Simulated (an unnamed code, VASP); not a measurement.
## One calculation of PdPt, two programs

```
Pd Pt
1.0
     1.38340    0.79871    4.56037
    -1.38340    0.79871    4.56037
     0.00000   -1.59741    4.56037
Pd Pt
1 1
Direct
  0.89500 0.89500 0.10500
  0.60500 0.60500 0.39500
```

Change from the starting cell: shortest bond scaled by 0.58, PAW files.

Alike in both runs: task electric field gradients; functional LDA; k mesh 13 × 13 × 13; occupations fermi-dirac, width 0.05 eV; no spin polarisation.

```csv
,VASP,unnamed code
version,VASP 6.6.1,unnamed code
potentials or method,"VASP PAW LDA potentials, release 64 (Pd, Pt)","PAW with the unnamed code's default frozen-core files, scalar-relativistic"
plane-wave cutoff (eV),520,420
valence electrons in the cell,20,36
```

The unnamed code gave:

* pressure (GPa): 269.7
* traceless stress, the component that is largest in VASP (GPa): 298.63
* rms of the force components (eV/Å): 47.325
* size of Vzz on the site where it differs most (V/Å²): 936.6

Estimate VASP's values.

pressure (GPa): 158.2; traceless stress, the component that is largest in VASP (GPa): 136.34; rms of the force components (eV/Å): 24.937; size of Vzz on the site where it differs most (V/Å²): 744.2.

LDA's correlation is that of Perdew and Zunger in VASP and of Perdew and Wang (1992) in the unnamed code. Atom by atom the forces differ by 22.548 eV/Å (rms over components). The pressures are high and differ by over a tenth, so treat them with care. VASP's potentials hold 20 valence electrons a cell and the unnamed code's 36, so a difference there can come from the potentials and not from the codes.

Neither program's run includes spin-orbit coupling. Noted on VASP's run: the cell as given lies far from equilibrium.

Run times:

- unnamed code: 49 s of wall time on 1 thread of an Arm Neoverse V1, started by `dft run input.yaml --threads 1 --pin off --max-ram 2048MiB --backend cpu --events-out ev --progress --plain --runs-dir out`.

Each run was timed once on a shared host, so it is rough. A run may also have computed things that aren't shown. The unnamed code was a development build. These times show the scale of the cost.
